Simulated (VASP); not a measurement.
**CdS: vibrations by perturbation theory with PBE**

Crystal: CdS.

```
Cd S
1.0
     0.00000    2.96321    2.96321
     2.96321    0.00000    2.96321
     2.96321    2.96321    0.00000
Cd S
1 1
Direct
  0.00000 0.00000 0.00000
  0.25000 0.25000 0.25000
```

```json
{
  "Program": "VASP 6.6.1",
  "Task": "vibrations by perturbation theory",
  "Functional": "PBE",
  "Potentials or basis": "VASP PAW PBE potentials, release 64 (Cd, S)",
  "Cutoff": "520 eV",
  "k mesh": "8 × 8 × 8",
  "Occupations": "gaussian, width 0.01 eV",
  "Spin": "no spin polarisation",
  "Dipole correction": "no",
  "Further INCAR settings": "ALGO = Normal; EDIFF = 1e-08; IBRION = 8; NSW = 1"
}
```

The electronic dielectric tensor (diagonal) is 6.70. The born charges (mean of the diagonal) is Cd +2.26; S -2.26 e and the highest phonon frequency at Γ, LO-TO splitting left out is 219 cm⁻¹.

Phonon frequencies in cm⁻¹ (negative: imaginary):
```
              q point        frequencies
(0.000, 0.000, 0.000)  0 0 0 219 219 219
```

Electronic dielectric tensor:
```
6.70 0.00 0.00
0.00 6.70 0.00
0.00 0.00 6.70
```

Born effective charge tensors (e):
atom 1, Cd
```
2.26 0.00 0.00
0.00 2.26 0.00
0.00 0.00 2.26
```
atom 2, S
```
-2.26  0.00  0.00
 0.00 -2.26  0.00
 0.00  0.00 -2.26
```

Run time: 3.5 min on 1 thread of Intel(R) Xeon(R) Platinum 8488C (Sapphire Rapids), on a shared host, peak memory 0.33 GiB.
